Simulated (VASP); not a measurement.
The system is MgO.

```
Mg O
1.0
     0.00000    2.12450    2.12450
     2.12450    0.00000    2.12450
     2.12450    2.12450    0.00000
Mg O
1 1
Direct
  0.00000 0.00000 0.00000
  0.50000 0.50000 0.50000
```

* Program: VASP 6.6.1
* Task: relaxation of cell and atoms
* Functional: PBE
* Dispersion: D3(BJ)
* Potentials or basis: VASP PAW PBE potentials, release 64 (Mg, O)
* Cutoff: 600 eV
* k mesh: 10 × 10 × 10
* Occupations: gaussian, width 0.02 eV
* Spin: no spin polarisation

At the start: pressure -5.4 GPa; volume 9.59 Å³/atom.

Problem. How do energy, volume and symmetry change on relaxing?

Solution. Over 3 steps the energy falls by 5.8 meV/atom and the volume is 9.25 Å³/atom (-3.5 %); space group Fm-3m (No. 225, to 0.1 Å) before and after.

The path:
| step | energy change (eV) | largest force (eV/Å) | pressure (GPa) | volume (Å³) |
| --- | --- | --- | --- | --- |
| 1 | 0.0000 | 0.0000 | -5.40 | 19.18 |
| 2 | -0.0103 | 0.0000 | 1.92 | 18.30 |
| 3 | -0.0116 | 0.0000 | 0.00 | 18.51 |

Final structure:
```
CELL_PARAMETERS angstrom
0.00000 2.09946 2.09946
2.09946 0.00000 2.09946
2.09946 2.09946 0.00000
ATOMIC_POSITIONS crystal
Mg 0.00000 0.00000 0.00000
O 0.50000 0.50000 0.50000
```

The PBE+D3(BJ) cell relaxation behind this (2 atoms in its input) took 14 s on one MPI rank of Intel Xeon 8481C. Launch command: `mpirun -np 1 vasp_std > vasp.out`. The host was shared, so the time is rough.
